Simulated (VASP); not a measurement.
# Ti7SiO15 (a cell with a defect) (vacancy hop of O beside Si) in VASP: further runs, part 2 of 2

VASP 6.6.1. The steps go on from the part before.

### Step 4. Single point, PBE

File INCAR:

```
SYSTEM = Ti7SiO15
PREC = Accurate
ENCUT = 520
EDIFF = 1E-6
ISMEAR = -1
SIGMA = 0.01
LREAL = .FALSE.
LASPH = .TRUE.
NELM = 120
ALGO = Normal
ISIF = 2
LWAVE = .FALSE.
LCHARG = .FALSE.
GGA = PE
NBANDS = 106
GGA_COMPAT = .FALSE.
```

File KPOINTS:

```
Automatic mesh
0
G
  1 1 1
  0 0 0
```

File POSCAR:

```
Ti7SiO15
1.0
    4.6435389800      4.6435389800      0.0000000000
   -4.6435389800      4.6435389800      0.0000000000
    0.0000000000      0.0000000000      5.9273749100
Ti Si O
7 1 15
Direct
   -0.0003042938      0.5096154054      0.0447753017
    0.5020866649     -0.0089690213      0.0180364835
    0.0000524385      0.0050882528      0.2888391617
    0.0113063550      0.5085473623      0.5420068831
    0.4953952169     -0.0411524488      0.5222900604
   -0.0021312409      0.0124832591      0.7889755703
    0.5088545633      0.4468029684      0.7461449743
    0.5108148139      0.4971162103      0.2528753492
    0.2011646729      0.5100133778      0.2493107020
    0.7036607239     -0.0065964774      0.2242604897
   -0.0008491368      0.2138649001     -0.0111271855
   -0.0034790275      0.8042912994     -0.0201183495
    0.4991610946      0.3167472065      0.0252371416
    0.2962311732     -0.0085934457      0.2238754963
    0.7865819617      0.5098632767      0.2412079583
    0.2104871961      0.5122594018      0.7493421738
    0.6953473448      0.0061159172      0.7328596665
    0.0021058292      0.2116010018      0.4868799500
    0.5019882486      0.6890083218      0.4605573363
   -0.0004141238      0.8033738957      0.4892902919
    0.4991010111      0.3122176870      0.4690464231
    0.2992261949      0.0020367009      0.7336633950
    0.7924219040      0.5060035051      0.7367527896
```

Potentials or basis: VASP PAW PBE potentials, release 64 (Ti_sv, Si, O).

The run is started by

```console
$ cat potpaw_PBE.64/Ti_sv/POTCAR potpaw_PBE.64/Si/POTCAR potpaw_PBE.64/O/POTCAR > POTCAR
$ mpirun -np 1 vasp_gam > vasp.out
```

OUTCAR:

```text
SYSTEM = Ti7SiO15
   PREC = Accurate
   ENCUT = 520
   EDIFF = 1E-6
   ISMEAR = -1
   LREAL = .FALSE.
   LASPH = .TRUE.
   NELM = 120
   ISIF = 2
   GGA = PE

 ion  position               nearest neighbor table
   1  1.000  0.510  0.045-   9 1.79  15 1.82  11 1.97  12 1.97  16 2.23  23 2.28
   2  0.502  0.991  0.018-  10 1.80  14 1.82  17 2.12  13 2.14  22 2.15
   3  0.000  0.005  0.289-  20 1.78  18 1.79  14 1.98  10 1.99  11 2.25  12 2.26
   4  0.011  0.509  0.542-  16 1.79  23 1.84  20 1.96  18 1.98   9 2.14  15 2.31
   5  0.495  0.959  0.522-  19 1.81  22 1.82  17 1.84  14 2.21  10 2.25  21 2.34
   6  0.998  0.012  0.789-  12 1.77  11 1.78  22 2.01  17 2.01  18 2.22  20 2.25
   7  0.509  0.447  0.746-  13 1.86  21 1.87  23 1.90  16 2.01  19 2.32   8 2.94   8 3.02
   8  0.511  0.497  0.253-  19 1.76  21 1.77  13 1.80  15 1.81   9 2.04   7 2.94   7 3.02
   9  0.201  0.510  0.249-   1 1.79   8 2.04   4 2.14
  10  0.704  0.993  0.224-   2 1.80   3 1.99   5 2.25
  11  0.999  0.214  0.989-   6 1.78   1 1.97   3 2.25
  12  0.997  0.804  0.980-   6 1.77   1 1.97   3 2.26
  13  0.499  0.317  0.025-   8 1.80   7 1.86   2 2.14
  14  0.296  0.991  0.224-   2 1.82   3 1.98   5 2.21
  15  0.787  0.510  0.241-   8 1.81   1 1.82   4 2.31
  16  0.210  0.512  0.749-   4 1.79   7 2.01   1 2.23
  17  0.695  0.006  0.733-   5 1.84   6 2.01   2 2.12
  18  0.002  0.212  0.487-   3 1.79   4 1.98   6 2.22
  19  0.502  0.689  0.461-   8 1.76   5 1.81   7 2.32
  20  1.000  0.803  0.489-   3 1.78   4 1.96   6 2.25
  21  0.499  0.312  0.469-   8 1.77   7 1.87   5 2.34
  22  0.299  0.002  0.734-   5 1.82   6 2.01   2 2.15
  23  0.792  0.506  0.737-   4 1.84   7 1.90   1 2.28

  LATTYP: Found a simple tetragonal cell.
 ALAT       =     6.5669558029
 C/A-ratio  =     0.9026061828

  Lattice vectors:

 A1 = (   4.6435389800,   4.6435389800,   0.0000000000)
 A2 = (  -4.6435389800,   4.6435389800,   0.0000000000)
 A3 = (   0.0000000000,   0.0000000000,   5.9273749100)

Analysis of symmetry for initial positions (statically):
=====================================================================
 Subroutine PRICEL returns:
 Original cell was already a primitive cell.

 Routine SETGRP: Setting up the symmetry group for a
 simple tetragonal supercell.

 Subroutine GETGRP returns: Found  1 space group operations
 (whereof  1 operations were pure point group operations)
 out of a pool of 16 trial point group operations.

The static configuration has the point symmetry C_1 .

Analysis of symmetry for dynamics (positions and initial velocities):
=====================================================================
 Subroutine PRICEL returns:
 Original cell was already a primitive cell.

 Routine SETGRP: Setting up the symmetry group for a
 simple tetragonal supercell.

 Subroutine GETGRP returns: Found  1 space group operations
 (whereof  1 operations were pure point group operations)
 out of a pool of 16 trial point group operations.

The dynamic configuration has the point symmetry C_1 .

 Subroutine INISYM returns: Found  1 space group operations
 (whereof  1 operations are pure point group operations),
 and found     1 'primitive' translations

----------------------------------------------------------------------------------------

                                     Primitive cell

[... 78 lines left out ...]

  Shift w.r.t. Gamma in fractional coordinates (k-lattice)
     0.000000000  0.000000000  0.000000000

 Subroutine IBZKPT returns following result:
 ===========================================

 Found      1 irreducible k-points:

 Following reciprocal coordinates:
            Coordinates               Weight
  0.000000  0.000000  0.000000      1.000000
   k-points           NKPTS =      1   k-points in BZ     NKDIM =      1   number of bands    NBANDS=    106
   number of dos      NEDOS =    301   number of ions     NIONS =     23
   total plane-waves  NPLWV = 120000
   dimension x,y,z NGX =    50 NGY =   50 NGZ =   48
   dimension x,y,z NGXF=   100 NGYF=  100 NGZF=   96
   ions per type =               7   1  15
   NGX,Y,Z   is equivalent  to a cutoff of  12.66, 12.66, 13.46 a.u.
   NGXF,Y,Z  is equivalent  to a cutoff of  25.32, 25.32, 26.93 a.u.
 SYSTEM =  Ti7SiO15
   PREC   = accura    normal or accurate (medium, high low for compatibility)
   ISTART =      0    job   : 0-new  1-cont  2-samecut
   ICHARG =      2    charge: 1-file 2-atom 10-const
   ISPIN  =      1    spin polarized calculation?
   LNONCOLLINEAR =      F non collinear calculations
   LSORBIT =      F    spin-orbit coupling
   LASPH  =      T    aspherical Exc in radial PAW
   ENCUT  =  520.0 eV  38.22 Ry    6.18 a.u.  12.21 12.21 11.02*2*pi/ulx,y,z
   NELM   =    120;   NELMIN=  2; NELMDL= -5     # of ELM steps
   EDIFF  = 0.1E-05   stopping-criterion for ELM
   LREAL  =      F    real-space projection
   EDIFFG = 0.1E-04   stopping-criterion for IOM
   NSW    =      0    number of steps for IOM
   IBRION =     -1    ionic relax: 0-MD 1-quasi-New 2-CG
   NFREE  =      0    steps in history (QN), initial steepest desc. (CG)
   ISIF   =      2    stress and relaxation
   ISYM   =      2    0-nonsym 1-usesym 2-fastsym
   POTIM  = 0.5000    time-step for ionic-motion
   TEBEG  =    0.0;   TEEND  =   0.0 temperature during run
   PSTRESS=    0.0 pullay stress
   NELECT =     178.0000    total number of electrons
   NUPDOWN=      -1.0000    fix difference up-down
   EMIN   =  10.00;   EMAX   =-10.00  energy-range for DOS
   EFERMI =   0.00;   METHOD = LEGACY
   ISMEAR =    -1;   SIGMA  =   0.01  broadening in eV -4-tet -1-fermi 0-gaus
   EFERMI_NEDOS =   21; number of points for ismear=-14 and -15
   IALGO  =     38    algorithm
   IMIX   =      4    mixing-type and parameters
     AMIX     =   0.40;   BMIX     =  1.00
     AMIX_MAG =   1.60;   BMIX_MAG =  1.00
  volume/ion in A,a.u.               =      11.11        75.00
  Fermi-wavevector in a.u.,A,eV,Ry     =   1.451058  2.742101 28.647992  2.105568
  Thomas-Fermi vector in A             =   2.568598
   LORBIT       =      0    0 simple, 1 ext, 2 COOP (PROOUT), +10 PAW based schemes
   GGA     = PE    functional components
[... 5 lines left out ...]
 non-spin polarized calculation
  energy-cutoff  :      520.00
  volume of cell :      255.62
 maximum number of plane-waves:      3432
 NGX is ok and might be reduce to    50
   NGX = 25   NGY = 25   NGZ = 23

 number of electron     177.9999985 magnetization

 Free energy of the ion-electron system (eV)
  ---------------------------------------------------
  ext. energy  EPLUGINS =         0.00000000
  ---------------------------------------------------
  free energy    TOTEN  =      -199.54283697 eV

  energy without entropy =     -199.54283697  energy(sigma->0) =     -199.54283697

 E-fermi :   6.2994     XC(G=0): -11.0056

 val. band max:        5.9151889312   @ k =   0.0000   0.0000   0.0000
 cond. band min:       6.7576199202   @ k =   0.0000   0.0000   0.0000
 fundamental gap:      0.8424309890
 Fermi energy:         6.2993678563

 k-point     1 :       0.0000    0.0000    0.0000
  band No.  band energies     occupation
      1     -52.4198      2.00000
      2     -52.3452      2.00000
      3     -52.2834      2.00000
      4     -52.2115      2.00000
      5     -52.2050      2.00000
      6     -52.1612      2.00000
[... 93 lines left out ...]
    100       7.7499      0.00000
    101       7.8136      0.00000
 [bands above 101 left out]

------------------------ aborting loop because EDIFF is reached ----------------------------------------

  FORCE on cell =-STRESS in cart. coord.  units (eV):
  Direction    XX          YY          ZZ          XY          YZ          ZX
  --------------------------------------------------------------------------------------
  -------------------------------------------------------------------------------------
  Total        1.2002540      0.9858055      3.9454894     -2.0502554      1.5758409     -0.2198372
  in kB        7.5230361      6.1789007     24.7298159    -12.8507348      9.8771664     -1.3779108
  external PRESSURE =      12.8105843 kB  Pullay stress =       0.0000000 kB

 VOLUME and BASIS-vectors are now :
 -----------------------------------------------------------------------------
  energy-cutoff  :      520.00
  volume of cell :      255.62
      direct lattice vectors                 reciprocal lattice vectors
     4.643538980  4.643538980  0.000000000     0.107676495  0.107676495  0.000000000
    -4.643538980  4.643538980  0.000000000    -0.107676495  0.107676495  0.000000000
     0.000000000  0.000000000  5.927374910     0.000000000  0.000000000  0.168708748

 POSITION                                       TOTAL-FORCE (eV/Angst)
 -----------------------------------------------------------------------------------
      2.27571      7.00854      0.26540        -0.021606     -0.024210     -0.099468
     -2.27043      6.93335      0.10691        -0.009883     -0.021539     -0.113946
     -0.02338      0.02387      1.71206        -0.000960      0.008325     -0.118049
     -2.30896      2.41396      3.21268        -0.025471     -0.026357     -0.105990
     -2.15206      6.75283      3.09581        -0.046260      0.043028     -0.085370
      4.57568      4.69161      4.67655         0.002288      0.001086     -0.138004
[... 15 lines left out ...]
      1.38001      1.39893      4.34870        -0.043507     -0.031172      0.047234
      1.32999      6.02929      4.36701        -0.008614      0.004827      0.042678
 -----------------------------------------------------------------------------------
    total drift:                               -0.000852     -0.000186     -0.000407

  FREE ENERGIE OF THE ION-ELECTRON SYSTEM (eV)
  ---------------------------------------------------
  free  energy   TOTEN  =      -199.5428369731 eV

  energy  without entropy=     -199.5428369731  energy(sigma->0) =     -199.54283697
```

Wall time 33 s (1 thread of AMD EPYC 9R45 (Zen 5), shared host); peak memory 0.28 GiB.

What came out:

```
Free energy            : -199.5428 eV
Pressure               : 1.3 GPa
Largest force          : 0.138 eV/Å
Band gap on the k mesh : 0.84 eV
```

Forces on the atoms (eV/Å):
```
Ti  -0.022 -0.024 -0.099
Ti  -0.010 -0.022 -0.114
Ti  -0.001  0.008 -0.118
Ti  -0.025 -0.026 -0.106
Ti  -0.046  0.043 -0.085
Ti   0.002  0.001 -0.138
Ti  -0.052  0.032  0.003
Si  -0.027  0.005 -0.005
O    0.060  0.062  0.060
O    0.043  0.043  0.063
O   -0.043  0.043  0.075
O    0.041 -0.043  0.067
O    0.033 -0.037  0.051
O   -0.032 -0.033  0.045
O   -0.023 -0.021  0.044
O    0.035  0.047  0.076
O    0.031  0.045  0.039
O   -0.034  0.034  0.051
O    0.044 -0.045 -0.005
O    0.031 -0.032  0.059
O    0.047 -0.053 -0.053
O   -0.044 -0.031  0.047
O   -0.009  0.005  0.043
```

Caveat: the k points lie up to 1.06 Å⁻¹ apart.

### Step 5. Single point, PBE

File INCAR:

```
ALGO = Normal
EDIFF = 1E-6
ENCUT = 520
GGA = PE
GGA_COMPAT = F
ISIF = 2
ISMEAR = -1
LASPH = T
LCHARG = T
LELF = T
LREAL = F
LVHAR = T
LWAVE = F
NBANDS = 106
NELM = 120
PREC = Accurate
SIGMA = 0.01
```

File KPOINTS:

```
k-points
0
Gamma
  1 1 1
```

File POSCAR:

```
Ti7SiO15
1.0
    4.6435389800      4.6435389800      0.0000000000
   -4.6435389800      4.6435389800      0.0000000000
    0.0000000000      0.0000000000      5.9273749100
Ti Si O
7 1 15
Direct
    0.0132689744      0.5018000301      0.0375528802
    0.4985924550      0.0018198404     -0.0026151543
   -0.0036896428      0.0018065962      0.2825181510
    0.0086439460      0.5018009992      0.5386178618
    0.4866990478      0.0017835535      0.5094712324
   -0.0113961572      0.0018049811      0.7812750282
    0.5016109502      0.5017690193      0.7627536757
    0.5633004291      0.5017811867      0.3118161122
    0.1790162640      0.5017946463      0.2622749571
    0.7043249802      0.0017998126      0.2041318490
   -0.0047866509      0.2095177846     -0.0238729627
   -0.0047872970      0.7940814142     -0.0238753246
    0.4865338721      0.5017227184      0.0560932968
    0.2935297853      0.0017951825      0.2109152903
    0.8066333708      0.5017876473      0.2629761106
    0.2051990958      0.5017942156      0.7513415412
    0.6928067179      0.0018022892      0.7211064029
   -0.0002974025      0.2036341256      0.4855854478
    0.5073544144      0.7027797148      0.4671187570
   -0.0002974025      0.7999646425      0.4855726259
    0.5073541991      0.3008141002      0.4671366401
    0.2945285925      0.0017994896      0.7255009284
    0.7845888698      0.5017967998      0.7214576545
```

The run is started by

```console
$ cat potpaw_PBE.64/Ti_sv/POTCAR potpaw_PBE.64/Si/POTCAR potpaw_PBE.64/O/POTCAR > POTCAR
$ mpirun -np 1 vasp_gam > vasp.out
```

It took 35 s on 1 thread of AMD EPYC 9R45 (Zen 5), shared host; peak memory 0.28 GiB.

It converged, with:

```
Free energy            : -198.8393 eV
Pressure               : 6.9 GPa
Largest force          : 0.182 eV/Å
Band gap on the k mesh : 0.63 eV
```

Forces on the atoms (eV/Å):
```
Ti  -0.069 -0.068 -0.125
Ti  -0.003 -0.005 -0.069
Ti  -0.005 -0.006 -0.124
Ti  -0.020 -0.019 -0.052
Ti   0.003  0.003 -0.123
Ti   0.001  0.000 -0.108
Ti  -0.033 -0.031 -0.059
Si  -0.045 -0.042  0.010
O    0.105  0.106  0.103
O    0.020  0.020  0.038
O   -0.029  0.032  0.056
O    0.032 -0.029  0.056
O    0.017  0.016  0.060
O   -0.019 -0.018  0.038
O    0.003  0.003 -0.003
O    0.031  0.032  0.046
O    0.035  0.035  0.041
O   -0.037  0.037  0.060
O    0.003  0.012 -0.001
O    0.037 -0.037  0.060
O    0.014  0.000  0.001
O   -0.050 -0.050  0.060
O    0.009  0.010  0.034
```

Stress tensor (GPa, compression positive):
```
 4.67  3.88  1.15
 3.88  4.67  1.15
 1.15  1.15 11.43
```

Levels at points of the mesh, in eV from the valence-band top:
```csv
k point,band 85,band 86,band 87,band 88,band 89,band 90,band 91,band 92,band 93,band 94
"(0.00, 0.00, 0.00)",-2.66,-2.52,-2.27,-2.25,0.00,0.63,0.87,0.90,1.15,1.19
```

Caveat: the k points lie up to 1.06 Å⁻¹ apart.

### Step 6. Single point, PBE

File INCAR:

```
ALGO     = Normal         # electronic algorithm
EDIFF    = 1E-6           # SCF threshold, eV
ENCUT    = 520            # plane-wave cutoff, eV
GGA      = PE             # functional
GGA_COMPAT= F            
ISIF     = 2              # what is computed and relaxed
ISMEAR   = -1             # smearing method
LASPH    = T              # aspherical terms in the spheres
LCHARG   = F              # write CHGCAR
LREAL    = F              # projectors in reciprocal space
LWAVE    = F              # write WAVECAR
NBANDS   = 106            # bands
NELM     = 120            # most SCF steps
PREC     = Accurate       # precision mode
SIGMA    = 0.01           # smearing width, eV
```

KPOINTS is that of step 5.

File POSCAR:

```
Ti7SiO15
1.0
    4.6435389800      4.6435389800      0.0000000000
   -4.6435389800      4.6435389800      0.0000000000
    0.0000000000      0.0000000000      5.9273749100
Ti Si O
7 1 15
Direct
   -0.0005641172      0.4940577671      0.0447201340
    0.5021330735      0.0122405562      0.0179568530
    0.0000845260     -0.0015487110      0.2888450665
    0.0117569811      0.4950133960      0.5419262403
    0.4951993533      0.0449522446      0.5223477588
   -0.0022038148     -0.0087903860      0.7889659539
    0.5092020354      0.5567026596      0.7459271713
    0.5110200453      0.5065404878      0.2529298421
    0.2007163080      0.4935972348      0.2494294730
    0.7037797064      0.0099728893      0.2242687564
   -0.0037576943      0.1993585074     -0.0200464796
   -0.0007598730      0.7897305301     -0.0111497924
    0.4990698926      0.6868002000      0.0251418212
    0.2962366647      0.0121957628      0.2239520901
    0.7863982656      0.4938679335      0.2411448612
    0.2105070086      0.4910154754      0.7496586714
    0.6952041350     -0.0029726250      0.7328443140
   -0.0005393516      0.2002174428      0.4893080063
    0.4987063767      0.6914283511      0.4688495400
    0.0023567154      0.7919839837      0.4868284939
    0.5025049881      0.3147301027      0.4606637916
    0.2990999981      0.0017364988      0.7336816156
    0.7925023384      0.4979321828      0.7365290818
```

Potentials or basis: VASP PAW PBE potentials, release 64 (Ti_sv, Si, O).

The run is started by

```console
$ cat potpaw_PBE.64/Ti_sv/POTCAR potpaw_PBE.64/Si/POTCAR potpaw_PBE.64/O/POTCAR > POTCAR
$ mpirun -np 1 vasp_gam > vasp.out
```

It took 33 s on 1 thread of AMD EPYC 9R45 (Zen 5), shared host; peak memory 0.28 GiB.

It converged, with:

```
Free energy            : -199.5428 eV
Pressure               : 1.3 GPa
Largest force          : 0.129 eV/Å
Band gap on the k mesh : 0.84 eV
```

Forces in eV/Å, atoms in the order of the input:
```
Ti  -0.014 -0.014 -0.105
Ti  -0.008 -0.004 -0.094
Ti   0.003 -0.002 -0.117
Ti  -0.019 -0.019 -0.100
Ti   0.063 -0.057 -0.091
Ti   0.002 -0.004 -0.129
Ti   0.015 -0.050  0.009
Si  -0.002 -0.018 -0.019
O    0.073  0.060  0.064
O    0.024  0.029  0.051
O   -0.037  0.035  0.059
O    0.035 -0.036  0.066
O   -0.037  0.028  0.049
O   -0.031 -0.020  0.040
O   -0.025 -0.025  0.044
O    0.047  0.039  0.067
O    0.037  0.034  0.038
O   -0.031  0.030  0.062
O   -0.042  0.047 -0.040
O    0.033 -0.036  0.058
O   -0.056  0.032 -0.005
O   -0.033 -0.039  0.049
O    0.006 -0.011  0.043
```

Stress tensor (GPa, compression positive):
```
 0.63 -1.27  0.98
-1.27  0.81 -0.15
 0.98 -0.15  2.46
```

Levels at points of the mesh, in eV from the valence-band top:
| k point | band 86 | band 87 | band 88 | band 89 | band 90 | band 91 | band 92 | band 93 |
| --- | --- | --- | --- | --- | --- | --- | --- | --- |
| (0.00, 0.00, 0.00) | -2.42 | -2.31 | -1.86 | 0.00 | 0.84 | 1.06 | 1.11 | 1.20 |

Caveat: the k points lie up to 1.06 Å⁻¹ apart.
